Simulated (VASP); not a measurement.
A run of VASP 6.6.1:

The input POSCAR:

```
CdS
1.0
    0.0000000000      2.7267765442      2.7267765442
    2.7267765442      0.0000000000      2.7267765442
    2.7267765442      2.7267765442      0.0000000000
Cd S
1 1
Direct
    0.0000000000      0.0000000000      0.0000000000
    0.5000000000      0.5000000000      0.5000000000
```

INCAR.step1

```
SYSTEM = CdS
PREC     = Accurate       ! precision mode
ENCUT    = 520            ! plane-wave cutoff, eV
EDIFF    = 1E-5           ! SCF threshold, eV
ISMEAR   = 0              ! smearing method
SIGMA    = 0.01           ! smearing width, eV
LREAL    = .FALSE.        ! projectors in reciprocal space
LASPH    = .TRUE.         ! aspherical terms in the spheres
NELM     = 80             ! most SCF steps
ALGO     = Normal         ! electronic algorithm
ISIF     = 2              ! what is computed and relaxed
LWAVE    = .TRUE.         ! write WAVECAR
LCHARG   = .FALSE.        ! write CHGCAR
GGA      = PE             ! functional
NBANDS   = 16             ! bands
```

File INCAR.step2:

```
SYSTEM = CdS
PREC     = Accurate       ! precision mode
ENCUT    = 520            ! plane-wave cutoff, eV
EDIFF    = 1E-6           ! SCF threshold, eV
ISMEAR   = 0              ! smearing method
SIGMA    = 0.01           ! smearing width, eV
LREAL    = .FALSE.        ! projectors in reciprocal space
LASPH    = .TRUE.         ! aspherical terms in the spheres
NELM     = 80             ! most SCF steps
ALGO     = Normal         ! electronic algorithm
ISIF     = 2              ! what is computed and relaxed
LWAVE    = .FALSE.        ! write WAVECAR
LCHARG   = .FALSE.        ! write CHGCAR
GGA      = PE             ! functional
LHFCALC  = .TRUE.         ! exact exchange
HFSCREEN = 0.2079         ! screening, 1/A
PRECFOCK = Normal       
ISTART   = 1            
NBANDS   = 16             ! bands
```

KPOINTS

```
regular mesh
0
G
  4 4 4
  0 0 0
```

Potentials or basis: VASP PAW PBE potentials, release 64 (Cd, S).

Run with:

```bash
$ cat potpaw_PBE.64/Cd/POTCAR potpaw_PBE.64/S/POTCAR > POTCAR
$ cp INCAR.step1 INCAR
$ mpirun -np 1 vasp_std > vasp.out
$ cp INCAR.step2 INCAR
$ mpirun -np 1 vasp_std > vasp.out
```

Hardware: 1 thread of Intel(R) Xeon(R) Platinum 8488C (Sapphire Rapids), with other jobs on the host.

Task: How long does it take, and how much memory?

Result: Wall time 4.4 min on 1 thread of Intel(R) Xeon(R) Platinum 8488C (Sapphire Rapids), with other jobs on the host, peak memory 0.27 GiB. Counts: k points 8.
